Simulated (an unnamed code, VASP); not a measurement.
Cu in VASP and in the unnamed code

POSCAR

```
Cu
1.0
    1.4427933200     -1.4427933200     -1.3760814500
    1.4427933200      1.4427933200     -1.3760814500
    2.8855866400      0.0000000000      2.7521629000
Cu
2
Direct
    0.0470157867      0.0470157867      0.0001011431
    0.4529842133      0.4529842133      0.4998988569
```

File INCAR.step1:

```
SYSTEM = Cu
ALGO = Normal ; EDIFF = 1E-4
ENCUT = 520 ; GGA = PE
ISMEAR = 0 ; LASPH = .TRUE.
LCHARG = .FALSE. ; LREAL = .FALSE.
LWAVE = .TRUE. ; NBANDS = 18
NELM = 100 ; PREC = Accurate
SIGMA = 0.15
```

The input INCAR.step2:

```
SYSTEM = Cu
ALGO = Normal ; EDIFF = 1E-7
ENCUT = 520 ; ISIF = 2
ISMEAR = 0 ; ISTART = 1
LASPH = .TRUE. ; LCHARG = .FALSE.
LMIXTAU = .TRUE. ; LREAL = .FALSE.
LWAVE = .FALSE. ; METAGGA = R2SCAN
NBANDS = 18 ; NELM = 100
PREC = Accurate ; SIGMA = 0.15
```

The input KPOINTS:

```
k-points
0
G
  20 20 12
  0 0 0
```

Input for the unnamed code:

```yaml
crystal:
  lattice:
    - [1.44279332, -1.44279332, -1.37608145]
    - [1.44279332, 1.44279332, -1.37608145]
    - [2.88558664, 0.0, 2.7521629]
  atoms:
    - { symbol: Cu, position: [0.0470157867, 0.0470157867, 0.0001011431] }
    - { symbol: Cu, position: [0.4529842133, 0.4529842133, 0.4998988569] }
basis:
  ecutwfc: 500
kpoints:
  mp_grid: { grid: [20, 20, 12] }
hamiltonian:
  xc: r2scan
scf:
  occupations: { method: gaussian, width: 0.15 }
output:
  forces: true
  stress: true
  eigenvalues: true
```

Change from the starting cell: mode 4 (44.7 1/cm) frozen in, largest displacement +0.188 Å.

Alike in both runs: task single point; functional r2SCAN; k mesh 20 × 20 × 12; occupations gaussian, width 0.15 eV; no spin polarisation.

```csv
,VASP,unnamed code
version,VASP 6.6.1,unnamed code
potentials or method,"VASP PAW PBE potentials, release 64 (Cu)","scalar-relativistic, plane waves, PAW"
plane-wave cutoff (eV),520,500
valence electrons in the cell,22,38
```

VASP gave:

* gap on the k mesh at the Fermi level (eV): none
* pressure (GPa): 1.9
* traceless stress, the component that is largest in VASP (GPa): -2.69
* rms of the force components (eV/Å): 0.094

Q: Estimate the unnamed code's values.

A: gap on the k mesh at the Fermi level (eV): none; pressure (GPa): 1.2; traceless stress, the component that is largest in VASP (GPa): -2.63; rms of the force components (eV/Å): 0.094.

VASP's potentials were made for PBE, not for r2SCAN. Atom by atom the forces differ by 0.001 eV/Å (rms over components). A gap of «none» marks a metal or a gap that the smearing closes. The functional is the same, so the differences come from potentials, cutoffs and numerics. VASP's potentials hold 22 valence electrons a cell and the unnamed code's 38, so a difference there can come from the potentials and not from the codes.

Run times:

|  | VASP | unnamed code |
| --- | --- | --- |
| wall time | not given | 76 s |
| run on | 1 core | 2 threads |
| processor | AMD EPYC 7R43 (Zen 3) | Intel Xeon at 2.5 GHz (Skylake/Cascade Lake) |
| launch command | `mpirun -np 1 vasp_std > vasp.out` | `dft run input.yaml --threads 2 --pin off --max-ram 5120MiB --backend cpu --events-out ev --progress --plain --runs-dir out` |

Each time is that of a single run on a shared host, so it is rough. A time includes anything else that the run computed. The unnamed code was a development build.
